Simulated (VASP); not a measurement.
# CmSiOs (P-6m2) in VASP: a series of runs, part 2 of 2

VASP 6.6.1. The steps go on from the part before.

## 3. Single point, PBEsol, collinear spin

This run uses another cell than the first one, of 19.41 Å³/atom.

INCAR reads:

```
SYSTEM = CmSiOs
ALGO = Normal ; EDIFF = 1E-7
ENCUT = 520 ; GGA = PS
ISIF = 2 ; ISMEAR = 0
ISPIN = 2 ; LASPH = .TRUE.
LCHARG = .FALSE. ; LMAXMIX = 6
LORBIT = 11 ; LREAL = .FALSE.
LWAVE = .FALSE. ; MAGMOM = 7.29 0 0
NBANDS = 26 ; NELM = 150
PREC = Accurate ; SIGMA = 0.05
```

KPOINTS reads:

```
k-points
0
G
  10 10 8
  0 0 0
```

POSCAR reads:

```
CmSiOs
1.0
    4.1122921198      0.0000000000      0.0000000000
   -2.0561460599      3.5613494435      0.0000000000
    0.0000000000      0.0000000000      3.9767867782
Cm Os Si
1 1 1
Direct
    0.0000000000      0.0000000000      0.0000000000
    0.6666666667      0.3333333333      0.5000000000
    0.3333333333      0.6666666667      0.5000000000
```

Potentials or basis: VASP PAW PBE potentials, release 64 (Cm, Os, Si).

Run with:

```sh
> cat potpaw_PBE.64/Cm/POTCAR potpaw_PBE.64/Os/POTCAR potpaw_PBE.64/Si/POTCAR > POTCAR
> mpirun -np 1 vasp_std > vasp.out
```

OUTCAR:

```text
SYSTEM = CmSiOs
   EDIFF = 1E-7
   ENCUT = 520
   GGA = PS
   ISIF = 2
   ISMEAR = 0
   ISPIN = 2
   LASPH = .TRUE.
   LORBIT = 11
   LREAL = .FALSE.
   NELM = 150
   PREC = Accurate

 ion  position               nearest neighbor table
   1  0.000  0.000  0.000-   2 3.10   3 3.10   2 3.10   3 3.10   3 3.10   3 3.10   2 3.10   2 3.10
                             2 3.10   2 3.10   3 3.10   3 3.10
   2  0.667  0.333  0.500-   3 2.37   3 2.37   3 2.37   1 3.10   1 3.10   1 3.10   1 3.10   1 3.10
                             1 3.10
[... 1624 lines left out ...]
  volume of cell :       58.24
      direct lattice vectors                 reciprocal lattice vectors
     4.112292120  0.000000000  0.000000000     0.243173386  0.140396220  0.000000000
    -2.056146060  3.561349444  0.000000000     0.000000000  0.280792440  0.000000000
     0.000000000  0.000000000  3.976786778     0.000000000  0.000000000  0.251459295

 POSITION                                       TOTAL-FORCE (eV/Angst)
 -----------------------------------------------------------------------------------
      0.00000      0.00000      0.00000         0.000000      0.000000      0.000000
      2.05615      1.18712      1.98839         0.000000      0.000000      0.000000
     -0.00000      2.37423      1.98839        -0.000000      0.000000      0.000000
 -----------------------------------------------------------------------------------
    total drift:                                0.000000     -0.000000      0.000000

  FREE ENERGIE OF THE ION-ELECTRON SYSTEM (eV)
  ---------------------------------------------------
  free  energy   TOTEN  =       -37.2849364037 eV

  energy  without entropy=      -37.2829852933  energy(sigma->0) =      -37.28396085

 total charge

# of ion       s       p       d       f       tot
--------------------------------------------------
    1        2.185   6.244   0.796   7.011  16.237
    2        0.718   0.503   6.239   0.000   7.459
    3        0.768   0.919   0.000   0.000   1.687
--------------------------------------------------
tot          3.671   7.665   7.035   7.011  25.383

 magnetization (x)

# of ion       s       p       d       f       tot
--------------------------------------------------
    1        0.024  -0.088   0.138   6.525   6.599
    2       -0.012   0.014  -0.061   0.000  -0.059
    3       -0.008  -0.016   0.000   0.000  -0.024
--------------------------------------------------
tot          0.004  -0.089   0.077   6.525   6.516
```

stdout:

```text
POSCAR found type information on POSCAR CmOsSi
 POSCAR found :  3 types and       3 ions
 scaLAPACK will be used
 -----------------------------------------------------------------------------
|                                                                             |
|                                                                             |
|     You enforced a specific xc type in the INCAR file but a different       |
|     I HOPE YOU KNOW WHAT YOU ARE DOING!                                     |
|                                                                             |
 -----------------------------------------------------------------------------

 LDA part: xc-table for (Slater+PW92), standard interpolation
 POSCAR, INCAR and KPOINTS ok, starting setup
 FFT: planning ... GRIDC
 FFT: planning ... GRID_SOFT
 FFT: planning ... GRID
 WAVECAR not read
 entering main loop
```

Run time: 8.9 min. Hardware: 1 thread of Intel Xeon Platinum 8259CL at 2.50GHz (Skylake/Cascade Lake), shared host; peak memory 0.36 GiB.

Results:

```yaml
Free_energy: -37.2849 eV
Pressure: -0.8 GPa
Net_moment: 6.80 μB per cell
Site_moments: Cm +6.60; Os -0.06; Si -0.02 μB
Valence_electrons_inside_the_program's_atomic_spheres: Cm 16.24; Os 7.46; Si 1.69
```

Stress tensor (GPa, compression positive):
```
-0.57  0.00  0.00
 0.00 -0.57  0.00
 0.00  0.00 -1.19
```

Caveat: the magnetic or orbital state may not be the lowest; the PAW data sets were made with another functional, which shifts forces and pressure a little; spin-orbit coupling is left out, which moves the levels of the heavy elements.

## 4. Single point, PBEsol, collinear spin

INCAR reads:

```
PREC = Accurate
ENCUT = 500
EDIFF = 1E-6
ISMEAR = 0
SIGMA = 0.05
LREAL = False
LASPH = True
NELM = 200
ALGO = Normal
ISIF = 2
LWAVE = False
LCHARG = False
ISPIN = 2
MAGMOM = 7.26 0 0
LORBIT = 11
LMAXMIX = 6
GGA = PS
NBANDS = 30
GGA_COMPAT = False
```

KPOINTS reads:

```
regular mesh
0
Gamma
  10 10 8
```

POSCAR reads:

```
CmSiOs
1.0
    4.1092443577      0.0000000000      0.0000000000
   -2.0546221788      3.5587100041      0.0000000000
    0.0000000000      0.0000000000      3.9586388390
Cm Os Si
1 1 1
Direct
    0.0000000000      0.0000000000      0.0000000000
    0.6666666667      0.3333333333      0.5000000000
    0.3333333333      0.6666666667      0.5000000000
```

Potentials or basis: VASP PAW PBE potentials, release 64 (Cm, Os_sv_GW, Si).

Run with:

```sh
> cat potpaw_PBE.64/Cm/POTCAR potpaw_PBE.64/Os_sv_GW/POTCAR potpaw_PBE.64/Si/POTCAR > POTCAR
> mpirun -np 1 vasp_std > vasp.out
```

It took 7.1 min on 1 thread of Intel Xeon 6975P-C (Granite Rapids), shared host; peak memory 0.36 GiB.

The run converged. Its results:

```yaml
Free_energy: -38.3792 eV
Pressure: -1.2 GPa
Net_moment: -6.79 μB per cell
Site_moments: Cm -6.59; Os +0.09; Si +0.02 μB
Valence_electrons_inside_the_program's_atomic_spheres: Cm 16.25; Os 15.39; Si 1.69
```

Stress tensor (GPa, compression positive):
```
-1.08  0.00  0.00
 0.00 -1.08  0.00
 0.00  0.00 -1.40
```

Levels at points of the mesh, in eV from the Fermi level:
Spin up:
```tsv
k point	band 14	band 15	band 16	band 17	band 18	band 19
(0.00, 0.00, 0.00)	-1.87	-0.20	0.06	0.91	0.91	1.62
(0.50, 0.00, 0.00)	-2.21	-2.19	-0.09	1.07	1.10	1.22
(0.00, 0.00, 0.50)	-2.41	-0.77	0.84	0.91	0.91	1.54
(0.50, 0.00, 0.50)	-1.74	-1.27	-0.60	0.12	0.49	1.34
```
Spin down:
```csv
k point,band 19,band 20,band 21,band 22,band 23,band 24,band 25,band 26
"(0.00, 0.00, 0.00)",-2.06,-0.95,-0.95,0.68,0.87,0.87,0.89,3.70
"(0.50, 0.00, 0.00)",-1.96,-1.94,-1.94,-1.56,1.06,1.13,1.57,4.28
"(0.00, 0.00, 0.50)",-2.14,-2.08,-2.08,-0.03,2.67,2.67,3.76,3.76
"(0.50, 0.00, 0.50)",-1.93,-1.53,-1.44,-1.29,-0.36,-0.15,0.22,4.38
```

Caveat: the magnetic or orbital state may not be the lowest; the PAW data sets were made with another functional, which shifts forces and pressure a little; spin-orbit coupling is left out, which moves the levels of the heavy elements.

## 5. Overview

| potentials or basis | cell | cutoff (eV) | gap on the mesh (eV) | pressure (GPa) | moment (μB) |
| --- | --- | --- | --- | --- | --- |
| VASP PAW PBE potentials, release 64 (Cm, Os, Si) | a = 4.109, b = 4.109, c = 3.959 Å, angles 90.0, 90.0, 120.0°, 3 atoms | 520 | none | -0.2 | 6.79 |
| VASP PAW PBE potentials, release 64 (Cm, Os, Si) | a = 4.112, b = 4.112, c = 3.977 Å, angles 90.0, 90.0, 120.0°, 3 atoms | 520 | none | -0.8 | 6.80 |
| VASP PAW PBE potentials, release 64 (Cm, Os_sv_GW, Si) | a = 4.109, b = 4.109, c = 3.959 Å, angles 90.0, 90.0, 120.0°, 3 atoms | 500 | none | -1.2 | 6.79 |

Alike in all rows: task single point; level PBEsol; spin collinear; k mesh 10 × 10 × 8; smearing gaussian 0.05 eV.

Caveats: the magnetic or orbital state may not be the lowest; the PAW data sets were made with another functional, which shifts forces and pressure a little; spin-orbit coupling is left out, which moves the levels of the heavy elements.

Total energies depend on the potentials used, so only differences within one code and one set of settings carry meaning.
